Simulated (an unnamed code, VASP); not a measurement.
**One calculation of YN, two programs**

```
Y N
1.0
     0.00000    2.58591    2.58591
     2.58591    0.00000    2.58591
     2.58591    2.58591    0.00000
Y N
1 1
Direct
  0.00000 0.00000 0.00000
  0.25000 0.25000 0.25000
```

Change from the starting cell: volume scaled by 0.9405, PAW files.

Alike in both runs: task electric field gradients; functional PBE; k mesh 12 × 12 × 12; occupations fermi-dirac, width 0.08 eV; no spin polarisation.

|  | VASP | unnamed code |
| --- | --- | --- |
| version | VASP 6.6.1 | unnamed code |
| potentials or method | VASP PAW PBE potentials, release 64 (Y_sv, N) | PAW with the unnamed code's default frozen-core files, scalar-relativistic |
| plane-wave cutoff (eV) | 520 | 420 |
| valence electrons in the cell | 16 | 16 |

VASP gave:

```
pressure (GPa) : 7.6
```

Estimate the unnamed code's values.

pressure (GPa): 7.7.
